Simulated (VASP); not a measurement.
Here is a VASP 6.6.1 calculation.

POSCAR

```
Rb2Ag
1.0
    5.2448411967      0.0000000000      0.0000000000
   -2.6224205983      4.5421657151      0.0000000000
    0.0000000000      0.0000000000      4.1406645189
Rb Ag
2 1
Direct
    0.3333333333      0.6666666667      0.5000000000
    0.6666666667      0.3333333333      0.5000000000
    0.0000000000      0.0000000000      0.0000000000
```

File INCAR.step1:

```
ALGO = Normal ; EDIFF = 1E-5
EDIFFG = -0.005 ; ENCUT = 550
GGA = PE ; GGA_COMPAT = False
IBRION = 2 ; ISIF = 3
ISMEAR = 0 ; LASPH = True
LCHARG = False ; LREAL = False
LWAVE = True ; NELM = 120
NELMIN = 4 ; NSW = 100
PREC = Accurate ; SIGMA = 0.1
```

The input INCAR.step2:

```
ALGO = Normal ; EDIFF = 1E-7
EDIFFG = -0.04 ; ENCUT = 550
GGA_COMPAT = False ; IBRION = 2
ISIF = 3 ; ISMEAR = 0
ISTART = 1 ; LASPH = True
LCHARG = False ; LMIXTAU = True
LREAL = False ; LWAVE = False
METAGGA = R2SCAN ; NELM = 120
NELMIN = 4 ; NSW = 90
PREC = Accurate ; SIGMA = 0.1
```

The input KPOINTS:

```
k-points
0
Gamma
  6 6 4
```

Potentials or basis: VASP PAW PBE potentials, release 64 (Rb_sv, Ag).

Run with:

```console
$ cat potpaw_PBE.64/Rb_sv/POTCAR potpaw_PBE.64/Ag/POTCAR > POTCAR
$ cp INCAR.step1 INCAR
$ mpirun -np 1 vasp_std > vasp.out
$ cp INCAR.step2 INCAR
$ mpirun -np 1 vasp_std > vasp.out
```

(1) What does it give for the relaxed cell?

(2) Estimate the band gap on the k mesh.

(3) Predict the relaxed volume.

(4) Predict the space group after relaxing (to 0.1 Å).

## Answers

(1) a = 6.132 Å, b = 6.132 Å, c = 4.202 Å, α = 90.00°, β = 90.00°, γ = 120.00°.

(2) zero (an odd number of electrons rules out a gap without spin polarisation).

(3) 45.61 Å³/atom.

(4) P6/mmm (No. 191).

Caveat: the k points lie up to 0.37 Å⁻¹ apart in the final cell, too coarse for converged energies and pressures of a metal; the volume moved by over 15 % at a fixed basis, so the end points are rough; the PAW data sets were made with another functional, which shifts forces and pressure a little.

The r2SCAN cell relaxation behind this (3 atoms in its input) needed 41 min of wall time on one MPI rank of Intel Xeon 8259CL. The host was shared with other jobs.
